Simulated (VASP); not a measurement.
# GaCo (Pm-3m) in VASP: a series of runs, part 2 of 2

VASP 6.6.1.

## (3) Single point, PBE, collinear spin (13.16 Å³/atom)

This run uses another cell than the first one, of 13.16 Å³/atom.

INCAR

```
SYSTEM = GaCo
PREC = Accurate ; ENCUT = 520
EDIFF = 1E-6 ; ISMEAR = 0
SIGMA = 0.1 ; LREAL = .FALSE.
LASPH = .TRUE. ; NELM = 150
ALGO = Normal ; ISIF = 2
LWAVE = .FALSE. ; LCHARG = .FALSE.
ISPIN = 2 ; MAGMOM = 0 0.12
LORBIT = 11 ; LMAXMIX = 4
GGA = PE ; NBANDS = 22
```

KPOINTS

```
Automatic mesh
0
G
  20 20 20
  0 0 0
```

POSCAR

```
GaCo
1.0
    2.9745967909      0.0000000000      0.0000000000
    0.0000000000      2.9745967909      0.0000000000
    0.0000000000      0.0000000000      2.9745967909
Ga Co
1 1
Direct
    0.5000000000      0.5000000000      0.5000000000
    0.0000000000      0.0000000000      0.0000000000
```

Potentials or basis: VASP PAW PBE potentials, release 64 (Ga_d, Co).

Run with:

```bash
$ cat potpaw_PBE.64/Ga_d/POTCAR potpaw_PBE.64/Co/POTCAR > POTCAR
$ mpirun -np 1 vasp_std > vasp.out
```

OUTCAR:

```text
SYSTEM = GaCo
   PREC = Accurate
   ENCUT = 520
   EDIFF = 1E-6
   ISMEAR = 0
   LREAL = .FALSE.
   LASPH = .TRUE.
   NELM = 150
   ISIF = 2
   ISPIN = 2
   LORBIT = 11
   GGA = PE

 ion  position               nearest neighbor table
   1  0.500  0.500  0.500-   2 2.58   2 2.58   2 2.58   2 2.58   2 2.58   2 2.58   2 2.58   2 2.58

   2  0.000  0.000  0.000-   1 2.58   1 2.58   1 2.58   1 2.58   1 2.58   1 2.58   1 2.58   1 2.58

  LATTYP: Found a simple cubic cell.
 ALAT       =     2.9745967909

  Lattice vectors:

 A1 = (   2.9745967909,   0.0000000000,   0.0000000000)
 A2 = (   0.0000000000,   2.9745967909,   0.0000000000)
 A3 = (   0.0000000000,   0.0000000000,   2.9745967909)

Analysis of symmetry for initial positions (statically):
=====================================================================
 Subroutine PRICEL returns:
 Original cell was already a primitive cell.

 Routine SETGRP: Setting up the symmetry group for a
 simple cubic supercell.

 Subroutine GETGRP returns: Found 48 space group operations
 (whereof 48 operations were pure point group operations)
[... 1391 lines left out ...]

 [... further k-points ...]

------------------------ aborting loop because EDIFF is reached ----------------------------------------

  FORCE on cell =-STRESS in cart. coord.  units (eV):
  Direction    XX          YY          ZZ          XY          YZ          ZX
  --------------------------------------------------------------------------------------
  -------------------------------------------------------------------------------------
  Total       -2.1359289     -2.1359289     -2.1359289     -0.0000000     -0.0000000      0.0000000
  in kB     -130.0208662   -130.0208662   -130.0208662     -0.0000000     -0.0000000      0.0000000
  external PRESSURE =    -130.0208662 kB  Pullay stress =       0.0000000 kB

 VOLUME and BASIS-vectors are now :
 -----------------------------------------------------------------------------
  energy-cutoff  :      520.00
  volume of cell :       26.32
      direct lattice vectors                 reciprocal lattice vectors
     2.974596791  0.000000000  0.000000000     0.336180017  0.000000000  0.000000000
     0.000000000  2.974596791  0.000000000     0.000000000  0.336180017  0.000000000
     0.000000000  0.000000000  2.974596791     0.000000000  0.000000000  0.336180017

 POSITION                                       TOTAL-FORCE (eV/Angst)
 -----------------------------------------------------------------------------------
      1.48730      1.48730      1.48730         0.000000      0.000000      0.000000
      0.00000      0.00000      0.00000         0.000000      0.000000      0.000000
 -----------------------------------------------------------------------------------
    total drift:                                0.000000      0.000000     -0.000000

  FREE ENERGIE OF THE ION-ELECTRON SYSTEM (eV)
  ---------------------------------------------------
  free  energy   TOTEN  =       -10.3760281166 eV

  energy  without entropy=      -10.3683593651  energy(sigma->0) =      -10.37219374

 total charge

# of ion       s       p       d       tot
------------------------------------------
    1        0.839   0.793  10.019  11.651
    2        0.358   0.379   7.447   8.185
--------------------------------------------------
tot          1.197   1.172  17.466  19.835

 magnetization (x)

# of ion       s       p       d       tot
------------------------------------------
    1       -0.003  -0.009  -0.004  -0.016
    2        0.001  -0.005   0.259   0.254
--------------------------------------------------
tot         -0.002  -0.014   0.254   0.238
```

stdout:

```text
POSCAR found type information on POSCAR GaCo
 POSCAR found :  2 types and       2 ions
 scaLAPACK will be used
 LDA part: xc-table for (Slater+PW92), standard interpolation
 POSCAR, INCAR and KPOINTS ok, starting setup
 FFT: planning ... GRIDC
 FFT: planning ... GRID_SOFT
 FFT: planning ... GRID
 WAVECAR not read
 entering main loop
```

It took 5 min on 1 thread of Intel Xeon Platinum 8259CL at 2.50GHz (Skylake/Cascade Lake), shared host; peak memory 0.36 GiB.

Results:

| Quantity | Value |
| --- | --- |
| Free energy | -10.3760 eV |
| Pressure | -13.0 GPa |
| Net moment | 0.22 μB per cell |
| Site moments | Ga -0.02; Co +0.25 μB |
| Valence electrons inside the program's atomic spheres | Ga 11.65; Co 8.19 |

Levels at points of the mesh, in eV from the Fermi level:
Spin up:
```csv
k point,band 7,band 8,band 9,band 10,band 11,band 12,band 13,band 14,band 15,band 16
"(0.00, 0.00, 0.00)",-2.30,-2.30,-0.65,-0.65,-0.65,4.96,4.96,4.96,10.47,10.47
"(0.50, 0.00, 0.00)",-6.20,-2.09,-1.50,-1.50,-0.63,-0.05,9.81,9.81,11.26,11.92
"(0.50, 0.50, 0.00)",-2.69,-2.69,-2.24,-1.07,-1.07,-0.36,1.82,2.77,10.70,14.51
"(0.50, 0.50, 0.50)",-3.54,-3.54,-0.33,-0.33,0.14,3.77,3.77,3.77,4.40,4.40
```
Spin down:
```
           k point  band 8  band 9  band 10  band 11  band 12  band 13  band 14  band 15
(0.00, 0.00, 0.00)   -1.96   -0.50    -0.50    -0.50     4.93     4.93     4.93    10.54
(0.50, 0.00, 0.00)   -1.72   -1.37    -1.37    -0.48     0.36     9.82     9.82    11.22
(0.50, 0.50, 0.00)   -2.72   -1.96    -0.93    -0.93     0.09     1.93     2.93    10.67
(0.50, 0.50, 0.50)   -3.48    0.11     0.12     0.12     3.75     3.75     3.75     4.46
```

Caveat: the cell stands under tension.
